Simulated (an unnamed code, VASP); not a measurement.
**Na4AlPS4 in VASP and in the unnamed code**

```
Na Al P S
1.0
     0.00000    4.38863    4.38863
     4.38863    0.00000    4.38863
     4.38863    4.38863    0.00000
Na Al P S
4 1 1 4
Direct
  0.37500 0.37500 0.87500
  0.87500 0.37500 0.37500
  0.37500 0.37500 0.37500
  0.37500 0.87500 0.37500
  0.00000 0.00000 0.00000
  0.75000 0.75000 0.75000
  0.87210 0.87210 0.38370
  0.38370 0.87210 0.87210
  0.87210 0.87210 0.87210
  0.87210 0.38370 0.87210
```

Alike in both runs: task relaxation of cell and atoms; functional PBE; k mesh 4 × 4 × 4; occupations gaussian, width 0.1 eV; no spin polarisation.

|  | VASP | unnamed code |
| --- | --- | --- |
| version | VASP 6.6.1 | unnamed code |
| potentials or method | VASP PAW PBE potentials, release 64 (Na_pv, Al, P, S), cutoff 600 eV | scalar-relativistic, plane waves, PAW |
| valence electrons in the cell | 60 | 68 |

|  | VASP | unnamed code | unnamed code less VASP |
| --- | --- | --- | --- |
| gap on the k mesh at the Fermi level, each at its own relaxed structure (eV) | none | none | - |
| relaxed volume (Å³/atom) | 28.19 | 28.09 | -0.098 |
| relaxed cell length with the largest relative difference (Å) | 7.360 | 7.351 | -0.0086 |

A gap of «none» marks a metal or a gap that the smearing closes. VASP's potentials hold 60 valence electrons a cell and the unnamed code's 68, so a difference there can come from the potentials and not from the codes.

Noted on VASP's run: the volume moved by over 15 %.

How long it took:

|  | VASP | unnamed code |
| --- | --- | --- |
| wall time | not given | 97 s |
| run on | 1 core | 1 thread |
| processor | virtual AMD Turin | Arm Neoverse N1 |
| launch command | `mpirun -np 1 vasp_std > vasp.out` | `dft run input.yaml --threads 1 --pin off --max-ram 2560MiB --backend cpu --events-out ev --progress --plain --runs-dir out` |

Each run was timed once on a shared host, so it is rough. The unnamed code's time covers its whole relaxation, of 8 steps. The unnamed code was a development build.
